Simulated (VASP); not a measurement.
Write the native input for VASP 6.6.1 that does the following.

```
Task                   : single point
Functional             : PBE
Dispersion             : D3(BJ)
Potentials or basis    : VASP PAW PBE potentials, release 64 (W_sv, S)
Cutoff                 : 520 eV
k mesh                 : 5 × 5 × 1
Occupations            : gaussian, width 0.05 eV
Spin                   : no spin polarisation
Dipole correction      : yes
Further INCAR settings : LREAL = Auto; ALGO = Normal; EDIFF = 1e-06; NBANDS = 78
```

The structure of WS2 lies in POSCAR:

```
WS2
1.0
    5.4684362384      0.0000000000      0.0000000000
    1.8228120795      6.0393060264      0.0000000000
    0.0000000000      0.0000000000     23.3144062686
W S
5 10
Direct
    0.5006554633      0.9980336100      0.3645814481
    0.0006554633      0.9980336100      0.4322907241
    0.4913915601      0.9979631483      0.5005482495
    0.0014736088      0.9979945488      0.5716600985
    0.5320762375      0.9960301058      0.6295105210
    0.7472223774      0.2583328679      0.3645814481
    0.9208221594      0.7375335219      0.3645814481
    0.2472223774      0.2583328679      0.4322907241
    0.4208221594      0.7375335219      0.4322907241
    0.7464272359      0.2534684501      0.5015705691
    0.9174544853      0.7422750921      0.5015718701
    0.2369200086      0.2611458047      0.5682888432
    0.4130955096      0.7328138408      0.5679554317
    0.7347087366      0.2606124511      0.6415353959
    0.9149471591      0.7353190636      0.6420814775
```

These files were run (other wordings do the same):

INCAR

```
SYSTEM = WS2
PREC     = Accurate       ! precision mode
ENCUT    = 520            ! plane-wave cutoff, eV
EDIFF    = 1E-6           ! SCF threshold, eV
ISMEAR   = 0              ! smearing method
SIGMA    = 0.05           ! smearing width, eV
LREAL    = Auto         
LASPH    = .True.         ! aspherical terms in the spheres
NELM     = 100            ! most SCF steps
ALGO     = Normal         ! electronic algorithm
ISIF     = 2              ! what is computed and relaxed
LWAVE    = .False.        ! write WAVECAR
LCHARG   = .False.        ! write CHGCAR
LDIPOL   = .True.       
IDIPOL   = 3            
DIPOL    = 0.5 0.5 0.501
GGA      = PE             ! functional
IVDW     = 12             ! dispersion correction
NBANDS   = 78             ! bands
```

KPOINTS

```
Automatic mesh
0
Gamma
  5 5 1
  0 0 0
```

Potentials or basis: VASP PAW PBE potentials, release 64 (W_sv, S).

The run is started by

```sh
$ cat potpaw_PBE.64/W_sv/POTCAR potpaw_PBE.64/S/POTCAR > POTCAR
$ mpirun -np 1 vasp_std > vasp.out
```

It gave:

| Quantity | Value |
| --- | --- |
| Largest force | 3.019 eV/Å |
| Band gap on the k mesh | 0.05 eV (least direct gap 0.16 eV) |
| Dispersion energy per atom | -0.321 eV |

Caveat: spin-orbit coupling is left out, which moves the levels of the heavy elements.

Run time: 82 min on 1 thread of Intel Xeon 8259CL (shared host), peak memory 1 GiB.
